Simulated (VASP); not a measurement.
# MgSe: single point with r2SCANh+D3(BJ)

Crystal: MgSe.

```
Se Mg
1.0
     0.00000    2.72550    2.72550
     2.72550    0.00000    2.72550
     2.72550    2.72550    0.00000
Se Mg
1 1
Direct
  0.50000 0.50000 0.50000
  0.00000 0.00000 0.00000
```

```json
{
  "Program": "VASP 6.6.1",
  "Task": "single point",
  "Functional": "r2SCANh",
  "Dispersion": "D3(BJ)",
  "Potentials or basis": "VASP PAW PBE potentials, release 64 (Se, Mg)",
  "Cutoff": "580 eV",
  "k mesh": "5 × 5 × 5",
  "Occupations": "fermi-dirac, width 0.1 eV",
  "Spin": "collinear spin, ferromagnetic start",
  "Starting moments": "[0.5, 0.0] μB"
}
```

```
Pressure                                              : -1.4 GPa
Band gap on the k mesh                                : 3.41 eV, indirect (least direct gap 4.03 eV)
Net moment                                            : 0.00 μB per cell
Valence electrons inside the program's atomic spheres : Se 4.03; Mg 0.28
Dispersion energy per atom                            : -0.200 eV
```

Levels at points of the mesh, in eV from the valence-band top:
Spin up:
| k point | band 1 | band 2 | band 3 | band 4 | band 5 | band 6 | band 7 | band 8 | band 9 |
| --- | --- | --- | --- | --- | --- | --- | --- | --- | --- |
| (0.00, 0.00, 0.00) | -13.84 | 0.00 | 0.00 | 0.00 | 4.03 | 8.64 | 8.64 | 8.64 | 11.26 |
Spin down:
| k point | band 1 | band 2 | band 3 | band 4 | band 5 | band 6 | band 7 | band 8 | band 9 |
| --- | --- | --- | --- | --- | --- | --- | --- | --- | --- |
| (0.00, 0.00, 0.00) | -13.84 | 0.00 | 0.00 | 0.00 | 4.03 | 8.64 | 8.64 | 8.64 | 11.26 |

Run time: 15 min on 1 thread of Intel Xeon 6975P-C, on a shared host, peak memory 0.23 GiB.

Caveat: three body term missing; the PAW data sets were made with another functional, which shifts forces and pressure a little. A k mesh can miss the band edges.
